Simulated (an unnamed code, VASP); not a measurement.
**One calculation of In2PN, two programs**

```xyz
4
Lattice="3.8622 0.0000 0.0000 0.0000 3.8622 0.0000 0.0000 0.0000 5.4271" Properties=species:S:1:pos:R:3 pbc="T T T"
N     0.0000    0.0000    0.0000
In    0.0000    1.9311    4.2969
In    1.9311    0.0000    1.1302
P     1.9311    1.9311    2.7135
```

Alike in both runs: task single point; functional r2SCAN; k mesh 4 × 4 × 4; occupations gaussian, width 0.001 eV; no spin polarisation.

```csv
,VASP,unnamed code
version,VASP 6.6.1,unnamed code
potentials or method,"VASP PAW PBE potentials, release 64 (N, In_d, P)",plane waves
plane-wave cutoff (eV),660,500
valence electrons in the cell,36,36
```

VASP gave:

* pressure (GPa): 0.2
* rms of the force components (eV/Å): 0.008

**Question.** What did the unnamed code give for the same quantities?

**Answer.** Pressure (GPa): 0.1; rms of the force components (eV/Å): 0.014.

VASP's potentials were made for PBE, not for r2SCAN.

The k mesh is coarse, so the values compare programs but aren't converged.

Cost of the runs:

- unnamed code: 4.9 s of wall time on 4 threads of an Arm Neoverse N1, started by `dft run input.yaml --threads 4 --pin off --max-ram 3686MiB --backend cpu --events-out ev --progress --plain --runs-dir out`.

Each time is that of a single run on a shared host, so it is rough. A time includes anything else that the run computed. The unnamed code was a development build. These times show the scale of the cost.
